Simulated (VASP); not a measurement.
# BN in VASP: notebook, part 2 of 2

VASP 6.6.1. Earlier steps stand in the parts before.

### Step 3. Single point, LDA

This run uses another cell than the first one, of 8.69 Å³/atom.

Input file INCAR:

```
PREC     = Accurate       # precision mode
ENCUT    = 520            # plane-wave cutoff, eV
EDIFF    = 1E-6           # SCF threshold, eV
ISMEAR   = 0              # smearing method
SIGMA    = 0.05           # smearing width, eV
LREAL    = False          # projectors in reciprocal space
LASPH    = True           # aspherical terms in the spheres
NELM     = 60             # most SCF steps
ALGO     = Normal         # electronic algorithm
ISIF     = 2              # what is computed and relaxed
LWAVE    = False          # write WAVECAR
LCHARG   = False          # write CHGCAR
GGA      = CA             # functional
NBANDS   = 16             # bands
```

Input file KPOINTS:

```
regular mesh
0
Gamma
  12 12 4
```

Input file POSCAR:

```
BN
1.0
    2.4889557306      0.0000120615      0.0048477278
   -1.2444690088      2.1554993428     -0.0058865282
    0.0127530182     -0.0104565032      6.4810358367
B N
2 2
Direct
    0.3335959567      0.6664843016      0.2500076952
    0.6664040919      0.3335157243      0.7499922183
    0.3330697013      0.6668499156      0.7499922217
    0.6669302500      0.3331500585      0.2500078648
```

Potentials or basis: VASP PAW LDA potentials, release 64 (B, N).

Started as:

```sh
cat potpaw_LDA.64/B/POTCAR potpaw_LDA.64/N/POTCAR > POTCAR
mpirun -np 1 vasp_std > vasp.out
```

OUTCAR:

```text
PREC = Accurate
   ENCUT = 520
   EDIFF = 1E-6
   ISMEAR = 0
   LREAL = False
   LASPH = True
   NELM = 60
   ISIF = 2
   GGA = CA

 ion  position               nearest neighbor table
   1  0.334  0.666  0.250-   4 1.44   4 1.44   4 1.44
   2  0.666  0.334  0.750-   3 1.44   3 1.44   3 1.44
   3  0.333  0.667  0.750-   2 1.44   2 1.44   2 1.44
   4  0.667  0.333  0.250-   1 1.44   1 1.44   1 1.44

  LATTYP: Found a triclinic cell.
 ALAT       =     2.4889586541
 B/A-ratio  =     1.0000050454
[... 656 lines left out ...]
  FORCE on cell =-STRESS in cart. coord.  units (eV):
  Direction    XX          YY          ZZ          XY          YZ          ZX
  --------------------------------------------------------------------------------------
  -------------------------------------------------------------------------------------
  Total        0.1668603      0.1668702     -0.0307412     -0.0000561      0.0035299     -0.0043009
  in kB        7.6887492      7.6892057     -1.4165202     -0.0025864      0.1626540     -0.1981795
  external PRESSURE =       4.6538116 kB  Pullay stress =       0.0000000 kB

 VOLUME and BASIS-vectors are now :
 -----------------------------------------------------------------------------
  energy-cutoff  :      520.00
  volume of cell :       34.77
      direct lattice vectors                 reciprocal lattice vectors
     2.488955731  0.000012061  0.004847728     0.401774611  0.231961843 -0.000416342
    -1.244469009  2.155499343 -0.005886528    -0.000003706  0.463929529  0.000748511
     0.012753018 -0.010456503  6.481035837    -0.000300525  0.000247869  0.154297314

 POSITION                                       TOTAL-FORCE (eV/Angst)
 -----------------------------------------------------------------------------------
      0.00407      1.43400      1.61800         0.000024     -0.000030     -0.000006
      1.25316      0.71106      4.86199        -0.000024      0.000030      0.000006
      0.00869      1.42956      4.85842         0.000192     -0.000115      0.000054
      1.24855      0.71550      1.62158        -0.000192      0.000115     -0.000054
 -----------------------------------------------------------------------------------
    total drift:                                0.000056      0.000036     -0.000357

  FREE ENERGIE OF THE ION-ELECTRON SYSTEM (eV)
  ---------------------------------------------------
  free  energy   TOTEN  =       -38.5804662716 eV

  energy  without entropy=      -38.5804662716  energy(sigma->0) =      -38.58046627
```

Wall time 51 s (1 thread of Intel Xeon 6975P-C (Granite Rapids), shared host); peak memory 0.23 GiB.

Results:

- Free energy: -38.5805 eV
- Pressure: 0.5 GPa
- Band gap on the k mesh: 4.04 eV (least direct gap 4.46 eV)

Stress tensor (GPa, compression positive):
```
 0.77  0.00 -0.02
 0.00  0.77  0.02
-0.02  0.02 -0.14
```

Levels at points of the mesh, in eV from the valence-band top:
| k point | band 6 | band 7 | band 8 | band 9 | band 10 | band 11 |
| --- | --- | --- | --- | --- | --- | --- |
| (0.00, 0.00, 0.00) | -1.34 | -1.30 | -1.30 | 5.09 | 10.38 | 11.55 |
| (0.50, 0.00, 0.00) | -4.13 | -1.60 | -0.42 | 4.05 | 5.65 | 9.63 |
| (0.00, 0.50, 0.00) | -4.13 | -1.60 | -0.42 | 4.05 | 5.65 | 9.63 |
| (0.50, 0.50, 0.00) | -4.13 | -1.60 | -0.41 | 4.04 | 5.65 | 9.63 |
| (0.00, 0.00, 0.50) | -1.32 | -1.32 | -1.32 | 7.66 | 7.66 | 11.62 |
| (0.50, 0.00, 0.50) | -4.17 | -0.98 | -0.97 | 4.55 | 4.57 | 10.09 |
| (0.00, 0.50, 0.50) | -4.17 | -0.98 | -0.97 | 4.55 | 4.58 | 10.09 |
| (0.50, 0.50, 0.50) | -4.17 | -0.99 | -0.97 | 4.54 | 4.59 | 10.09 |

### Step 4. Relaxation of cell and atoms, LDA

Input file INCAR:

```
SYSTEM = BN
  PREC = Accurate
  ENCUT = 600
  EDIFF = 1E-6
  ISMEAR = 0
  SIGMA = 0.05
  LREAL = .FALSE.
  LASPH = .TRUE.
  NELM = 80
  ALGO = Normal
  ISIF = 3
  LWAVE = .FALSE.
  LCHARG = .FALSE.
  IBRION = 2
  NSW = 100
  EDIFFG = -0.01
```

Input file KPOINTS:

```
regular mesh
0
G
  12 12 4
  0 0 0
```

Input file POSCAR:

```
BN
1.0
    2.4874705166      0.0119403210      0.0188291366
   -1.2333946370      2.1665242619     -0.0237088463
    0.0491608340     -0.0430943590      6.4507731278
B N
2 2
Direct
    0.3359159255      0.6670978489      0.2497603258
    0.6760233782      0.3424106221      0.7506237684
    0.3200074422      0.6567046683      0.7500768434
    0.6680532541      0.3337868607      0.2495390624
```

Started as:

```sh
cat potpaw_LDA.64/B/POTCAR potpaw_LDA.64/N/POTCAR > POTCAR
mpirun -np 1 vasp_std > vasp.out
```

Run time: 4.7 min. Hardware: 1 thread of Intel Xeon 6975P-C (Granite Rapids), shared host; peak memory 0.25 GiB.

Results (log left out):

```
Free energy                           : -38.5855 eV
Relaxed volume                        : 8.66 Å³/atom
Relaxed cell                          : a = 2.490 Å, b = 2.490 Å, c = 6.449 Å, α = 91.04°, β = 89.18°, γ = 120.01°
Space group after relaxing (to 0.1 Å) : C2/m (No. 12)
Energy gained by relaxing             : 17.2 meV/atom
Ionic steps                           : 12
Pressure after relaxing               : -0.1 GPa
Largest force after relaxing          : 0.009 eV/Å
Band gap on the k mesh                : 4.02 eV (least direct gap 4.42 eV)
```

Forces on the atoms (eV/Å):
```
B    0.002  0.006  0.001
B   -0.006  0.007 -0.002
N    0.007 -0.006 -0.001
N   -0.003 -0.007  0.002
```

Stress tensor (GPa, compression positive):
```
-0.06  0.06 -0.08
 0.06 -0.06  0.07
-0.08  0.07 -0.03
```

Step by step:
```tsv
step	energy change (eV)	largest force (eV/Å)	pressure (GPa)	volume (Å³)
1	0.0000	2.2539	-1.76	34.86
2	0.5530	7.0784	9.27	34.37
3	-0.0657	0.2014	-1.08	34.74
4	-0.0658	0.2046	-1.06	34.73
5	-0.0611	0.6469	1.81	34.47
6	-0.0685	0.1314	-0.03	34.64
7	-0.0684	0.1769	0.35	34.60
8	-0.0689	0.0362	0.15	34.62
9	-0.0689	0.0495	-0.14	34.64
10	-0.0690	0.0110	0.01	34.63
11	-0.0690	0.0108	-0.06	34.63
12	-0.0690	0.0094	-0.05	34.63
```

Final structure:
```
B N
1.0
     2.49029   -0.00011    0.01778
    -1.24518    2.15667   -0.02239
     0.04670   -0.04065    6.44908
B N
2 2
Direct
  0.33528 0.66706 0.24967
  0.66470 0.33287 0.75033
  0.33135 0.66627 0.75033
  0.66866 0.33380 0.24967
```

Levels at points of the mesh, in eV from the valence-band top:
```csv
k point,band 4,band 5,band 6,band 7,band 8,band 9,band 10,band 11,band 12
"(0.00, 0.00, 0.00)",-4.05,-1.35,-1.35,-1.31,-1.30,5.12,10.43,11.52,11.52
"(0.50, 0.00, 0.00)",-8.89,-4.22,-4.14,-1.62,-0.42,4.05,5.65,9.62,10.06
"(0.00, 0.50, 0.00)",-8.89,-4.22,-4.13,-1.63,-0.41,4.03,5.67,9.62,10.06
"(0.50, 0.50, 0.00)",-8.89,-4.22,-4.13,-1.63,-0.41,4.02,5.67,9.63,10.06
"(0.00, 0.00, 0.50)",-5.47,-1.33,-1.33,-1.33,-1.33,7.71,7.73,11.59,11.60
"(0.50, 0.00, 0.50)",-8.93,-4.18,-4.18,-0.99,-0.98,4.52,4.58,10.06,10.07
"(0.00, 0.50, 0.50)",-8.93,-4.18,-4.18,-1.01,-0.96,4.49,4.62,10.06,10.07
"(0.50, 0.50, 0.50)",-8.92,-4.18,-4.18,-1.03,-0.95,4.45,4.66,10.07,10.07
```

A k mesh can miss the band edges. Zero-point motion and thermal expansion aren't in these numbers.

### Step 5. The runs side by side

```tsv
task	cell	cutoff (eV)	gap on the mesh (eV)	pressure (GPa)	largest force (eV/Å)
single point	a = 2.488, b = 2.493, c = 6.451 Å, angles 91.1, 89.1, 119.4°, 4 atoms, atomic positions A	520	3.90	-1.6	2.25
single point	a = 2.489, b = 2.489, c = 6.481 Å, angles 90.3, 89.8, 120.0°, 4 atoms, atomic positions B	520	4.04	0.5	-
relaxation of cell and atoms	relaxed from a = 2.488, b = 2.493, c = 6.451 Å, angles 91.1, 89.1, 119.4°, 4 atoms, atomic positions A	600	4.02	-0.1	0.01
```

Alike in all rows: level LDA; potentials or basis VASP PAW LDA potentials, release 64 (B, N); no spin polarisation; k mesh 12 × 12 × 4; smearing gaussian 0.05 eV.

Caveats: the stress differs along the axes, from -8 to 3 GPa (at least some runs); forces of over 1 eV/Å act on the atoms, so gaps and moduli don't describe the material at rest (at least some runs).

Total energies depend on the potentials used, so only differences within one code and one set of settings carry meaning.
